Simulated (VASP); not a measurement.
# NiSb: relaxation of cell and atoms with PBEsol

NiSb:

```xyz
4
Lattice="3.8910 0.0000 0.0000 -1.9455 3.3697 0.0000 0.0000 0.0000 5.0380" Properties=species:S:1:pos:R:3 pbc="T T T"
Ni    0.0000    0.0000    0.0000
Ni    0.0000    0.0000    2.5190
Sb    0.0000    2.2465    1.2595
Sb    1.9455    1.1232    3.7785
```

```
Program                : VASP 6.6.1
Task                   : relaxation of cell and atoms
Functional             : PBEsol
Potentials or basis    : VASP PAW PBE potentials, release 64 (Ni, Sb)
Cutoff                 : 600 eV
k mesh                 : 12 × 12 × 8
Occupations            : gaussian, width 0.1 eV
Spin                   : no spin polarisation
Target pressure        : 2 GPa
Dipole correction      : no
Further INCAR settings : ALGO = Normal; EDIFF = 1e-06; IBRION = 2; EDIFFG = -0.008; NSW = 70; ISIF = 3
```

```
Relaxed volume                                             : 16.59 Å³/atom
Relaxed cell                                               : a = 3.897 Å, b = 3.897 Å, c = 5.047 Å, α = 90.00°, β = 90.00°, γ = 120.00°
Space group after relaxing (to 0.1 Å)                      : P6_3/mmc (No. 194)
Energy change on relaxing (the run minimises the enthalpy) : -1.2 meV/atom
Ionic steps                                                : 4
Pressure after relaxing                                    : 2.0 GPa
Band gap on the k mesh                                     : zero (bands 15 and 16 overlap by 3.48 eV)
```

Stress tensor (GPa, compression positive):
```
1.99 0.00 0.00
0.00 1.99 0.00
0.00 0.00 2.07
```

Step by step:
```
step  energy change (eV)  largest force (eV/Å)  pressure (GPa)  volume (Å³)
   1              0.0000                0.0000            2.75        66.06
   2             -0.0086                0.0000            1.12        66.80
   3             -0.0043                0.0000            2.05        66.35
   4             -0.0046                0.0000            2.01        66.38
```

Final structure:
```
Ni Sb
1.0
     3.89698    0.00000    0.00000
    -1.94849    3.37488    0.00000
     0.00000    0.00000    5.04702
Ni Sb
2 2
Direct
  0.00000 0.00000 0.00000
  0.00000 0.00000 0.50000
  0.33333 0.66667 0.25000
  0.66667 0.33333 0.75000
```

Levels at points of the mesh, in eV from the Fermi level:
```tsv
k point	band 13	band 14	band 15	band 16	band 17	band 18
(0.00, 0.00, 0.00)	-0.02	0.55	0.55	2.52	2.52	3.06
(0.50, 0.00, 0.00)	-1.70	-1.47	-1.39	-0.35	1.18	3.39
(0.00, 0.00, 0.50)	0.35	0.35	2.11	2.11	2.11	2.11
(0.50, 0.00, 0.50)	-1.92	-1.92	0.15	0.15	1.75	1.75
```

It took 3.2 min on 1 thread of AMD EPYC 9R45 96-Core Processor (Zen 5), with other jobs on the host, peak memory 0.27 GiB.

Caveat: the cell is relaxed towards a set pressure, so the run minimises the enthalpy, not the energy; the PAW data sets were made with another functional, which shifts forces and pressure a little; spin-orbit coupling is left out, which moves the levels of the heavy elements. Zero-point motion and thermal expansion aren't in these numbers.
